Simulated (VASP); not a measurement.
Input of a VASP 6.6.1 run:

INCAR

```
ALGO = Normal ; EDIFF = 1E-6
ENCUT = 600 ; GGA = PE
GGA_COMPAT = False ; ISIF = 2
ISMEAR = 0 ; IVDW = 12
LASPH = True ; LCHARG = False
LREAL = False ; LWAVE = False
NBANDS = 9 ; NELM = 120
PREC = Accurate ; SIGMA = 0.1
```

File KPOINTS:

```
k-points
0
Gamma
  6 6 4
```

POSCAR

```
Mg
1.0
    3.1800000000      0.0000000000      0.0000000000
   -1.5900000000      2.7539608000      0.0000000000
    0.0000000000      0.0000000000      5.1600000000
Mg
2
Direct
    0.3333333000      0.6666667000      0.2500000000
    0.6666667000      0.3333333000      0.7500000000
```

Potentials or basis: VASP PAW PBE potentials, release 64 (Mg).

Command:

```bash
$ cat potpaw_PBE.64/Mg/POTCAR > POTCAR
$ mpirun -np 1 vasp_std > vasp.out
```

**Question.** What does it give for the pressure?

**Answer.** -1.5 GPa.

**Question.** Predict the band gap on the k mesh.

**Answer.** Zero (bands 2 and 3 overlap by 1.55 eV).

Stress tensor (GPa, compression positive):
```
-1.62  0.00  0.00
 0.00 -1.62  0.00
 0.00  0.00 -1.37
```

Caveat: the k points lie up to 0.38 Å⁻¹ apart, too coarse for converged energies and pressures of a metal.

Timing: the PBE+D3(BJ) single point behind this (2 atoms in its input) took 12 s on one MPI rank of Intel Xeon 8481C. The host was shared, so the time is rough.
